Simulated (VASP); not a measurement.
Write the native input for VASP 6.6.1 that does the following.

| Quantity | Value |
| --- | --- |
| Task | single point |
| Functional | PBE |
| Potentials or basis | VASP PAW PBE potentials, release 64 (Pb_d, I) |
| Cutoff | 520 eV |
| k mesh | 1 × 1 × 1 |
| Occupations | gaussian, width 0.01 eV |
| Spin | no spin polarisation |
| Dipole correction | no |
| Further INCAR settings | ALGO = Normal; EDIFF = 1e-06; NBANDS = 21 |

The structure of PbI2 (Pb(I)2) lies in POSCAR:

```
PbI2
1.0
   10.7600000000      0.0000000000      0.0000000000
    0.0000000000      9.0700000000      0.0000000000
    0.0000000000      0.0000000000     13.4900000000
Pb I
1 2
Direct
    0.5816793700      0.5034355000      0.4999392100
    0.4182156100      0.4961411200      0.6662980000
    0.4182156100      0.4961411200      0.3335804300
```

These files were run (other wordings do the same):

INCAR

```
SYSTEM = PbI2
  ALGO = Normal
  EDIFF = 1E-6
  ENCUT = 520
  GGA = PE
  ISIF = 2
  ISMEAR = 0
  LASPH = .TRUE.
  LCHARG = .FALSE.
  LREAL = .FALSE.
  LWAVE = .FALSE.
  NBANDS = 21
  NELM = 80
  PREC = Accurate
  SIGMA = 0.01
```

KPOINTS

```
k-points
0
G
  1 1 1
  0 0 0
```

Potentials or basis: VASP PAW PBE potentials, release 64 (Pb_d, I).

Run with:

```bash
$ cat potpaw_PBE.64/Pb_d/POTCAR potpaw_PBE.64/I/POTCAR > POTCAR
$ mpirun -np 1 vasp_gam > vasp.out
```

It gave:

| Item | Value |
| --- | --- |
| Largest force | 0.106 eV/Å |
| Gap between the frontier levels | 2.32 eV |

Caveat: spin-orbit coupling is left out, which moves the levels of the heavy elements.

Run time: 2.9 min on 1 thread of AMD EPYC 7R13 (shared host), peak memory 0.92 GiB.
